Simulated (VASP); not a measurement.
C: single point with LDA

The system is C.

```
CELL_PARAMETERS angstrom
2.43149 0.00000 0.00000
-1.21575 2.10573 0.00000
0.00000 0.00000 8.59787
ATOMIC_POSITIONS crystal
C 0.00000 0.00000 0.09878
C 0.00000 0.00000 0.59878
C 0.00000 0.00000 0.40122
C 0.00000 0.00000 0.90122
C 0.33333 0.66667 0.15100
C 0.66667 0.33333 0.65100
C 0.33333 0.66667 0.34900
C 0.66667 0.33333 0.84900
```

This cell differs from its parent crystal: atoms displaced along a vibrational mode, the cell strained.

- Program: VASP 6.6.1
- Task: single point
- Functional: LDA
- Potentials or basis: VASP PAW LDA potentials, release 64 (C_h)
- Cutoff: 1300 eV
- k mesh: 12 × 12 × 4
- Occupations: gaussian, width 0.05 eV
- Spin: no spin polarisation

| Quantity | Value |
| --- | --- |
| Pressure | 12.5 GPa |
| Largest force | 2.442 eV/Å |
| Band gap on the k mesh | 1.16 eV |

Forces on the atoms (eV/Å):
```
C    0.000  0.000 -2.442
C    0.000  0.000 -2.442
C    0.000  0.000  2.442
C    0.000  0.000  2.442
C    0.000  0.000  2.062
C    0.000  0.000  2.062
C    0.000  0.000 -2.062
C    0.000  0.000 -2.062
```

Stress tensor (GPa, compression positive):
```
 36.98   0.00   0.00
  0.00  36.98   0.00
  0.00   0.00 -36.40
```

Levels at points of the mesh, in eV from the valence-band top:
```
           k point  band 12  band 13  band 14  band 15  band 16  band 17  band 18  band 19  band 20  band 21
(0.00, 0.00, 0.00)    -2.97    -2.97    -1.95    -1.95     0.00     1.16     5.41     5.41     6.43     6.43
(0.50, 0.00, 0.00)    -6.61    -6.60    -5.59    -5.27    -4.34     2.97     3.73     4.29     4.89     5.57
(0.00, 0.00, 0.50)    -3.66    -2.31    -2.31    -2.31    -2.31     4.62     4.62     5.83     5.83     5.83
(0.50, 0.00, 0.50)    -7.36    -5.70    -5.70    -5.34    -5.34     4.29     4.29     4.67     4.67     5.38
```

Run time: 2.6 min on 1 thread of Intel(R) Xeon(R) Platinum 8488C (Sapphire Rapids), with other jobs on the host, peak memory 0.32 GiB.

Caveat: the cell differs from its parent crystal (atoms displaced along a vibrational mode, the cell strained); the stress differs along the axes, from -36 to 37 GPa; forces of over 1 eV/Å act on the atoms, so gaps and moduli don't describe the material at rest. A k mesh can miss the band edges.
